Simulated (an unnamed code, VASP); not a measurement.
Two plane-wave programs on ZnS

```
Zn S
1.0
     3.84672    0.00000    0.00000
    -1.92336    3.33136    0.00000
     0.00000    0.00000   12.59023
Zn S
4 4
Direct
  0.00926 0.01853 0.00005
  0.99074 0.98147 0.50005
  0.35960 0.71920 0.25002
  0.64040 0.28080 0.75002
  0.02368 0.04736 0.18729
  0.97632 0.95264 0.68729
  0.32643 0.65287 0.43764
  0.67357 0.34713 0.93764
```

Change from the starting cell: mode 4 (55.7 1/cm) frozen in, largest displacement +0.175 Å.

Alike in both runs: task single point; functional PBE; k mesh 12 × 12 × 2; occupations gaussian, width 0.05 eV; no spin polarisation.

```csv
,VASP,unnamed code
version,VASP 6.6.1,unnamed code
potentials or method,"VASP PAW PBE potentials, release 64 (Zn, S)","scalar-relativistic, plane waves, PAW"
plane-wave cutoff (eV),520,420
valence electrons in the cell,72,72
```

```tsv
	VASP	unnamed code	unnamed code less VASP
gap on the k mesh at the Fermi level (eV)	2.03	2.03	-0.004
least direct gap on the mesh (eV)	2.03	2.03	-0.004
pressure (GPa)	0.1	0.0	-0.15
traceless stress, the component that is largest in VASP (GPa)	0.12	0.12	-0.002
rms of the force components (eV/Å)	0.046	0.046	+0.0001
```

Atom by atom the forces differ by 0.001 eV/Å (rms over components). The functional is the same, so the differences come from potentials, cutoffs and numerics.

Cost of the runs:

|  | VASP | unnamed code |
| --- | --- | --- |
| wall time | not given | 55 s |
| run on | 1 core | 2 threads |
| processor | AMD EPYC 9R45 (Zen 5) | Intel Xeon at 2.5 GHz (Skylake/Cascade Lake) |
| launch command | `mpirun -np 1 vasp_std > vasp.out` | `dft run input.yaml --threads 2 --pin off --max-ram 5120MiB --backend cpu --events-out ev --progress --plain --runs-dir out` |

Each run was timed once on a shared host, so it is rough. A run may also have computed things that aren't shown. The unnamed code was a development build. These times show the scale of the cost.
